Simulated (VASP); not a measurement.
Set up this calculation in VASP 6.6.1, as the native input.

```yaml
Task: single point
Functional: PBEsol
Potentials_or_basis: VASP PAW PBE potentials, release 64 (Ba_sv, Ti_sv, O)
Cutoff: 600 eV
k_mesh: 10 × 10 × 10
Occupations: gaussian, width 0.02 eV
Spin: no spin polarisation
Dipole_correction: no
Further_INCAR_settings: ALGO = Normal; EDIFF = 1e-06; NBANDS = 28
```

The structure of BaTiO3 lies in POSCAR:

```
BaTiO3
1.0
    3.9698750114      0.0000000000      0.0000000000
    0.0000000000      3.9698750114      0.0000000000
    0.0000000000      0.0000000000      3.9698738971
Ba Ti O
1 1 3
Direct
    0.0000000000      0.0000000000      0.0000000000
    0.5000000000      0.5000000000      0.5000000000
    0.5000000000      0.5000000000      0.0000000000
    0.0000000000      0.5000000000      0.5000000000
    0.5000000000      0.0000000000      0.5000000000
```

The input as run:

INCAR

```
PREC = Accurate
ENCUT = 600
EDIFF = 1E-6
ISMEAR = 0
SIGMA = 0.02
LREAL = False
LASPH = True
NELM = 120
ALGO = Normal
ISIF = 2
LWAVE = False
LCHARG = True
GGA = PS
LELF = True
LVHAR = True
NBANDS = 28
GGA_COMPAT = False
```

KPOINTS

```
regular mesh
0
Gamma
  10 10 10
```

Potentials or basis: VASP PAW PBE potentials, release 64 (Ba_sv, Ti_sv, O).

Launch:

```bash
$ cat potpaw_PBE.64/Ba_sv/POTCAR potpaw_PBE.64/Ti_sv/POTCAR potpaw_PBE.64/O/POTCAR > POTCAR
$ mpirun -np 1 vasp_std > vasp.out
```

Results of the run:

* Pressure: 1.9 GPa
* Band gap on the k mesh: 1.75 eV (least direct gap 1.87 eV)

Caveat: the PAW data sets were made with another functional, which shifts forces and pressure a little; spin-orbit coupling is left out, which moves the levels of the heavy elements.

Run time: 100 s on 1 thread of Intel Xeon 8481C, with other jobs on the host, peak memory 0.27 GiB.
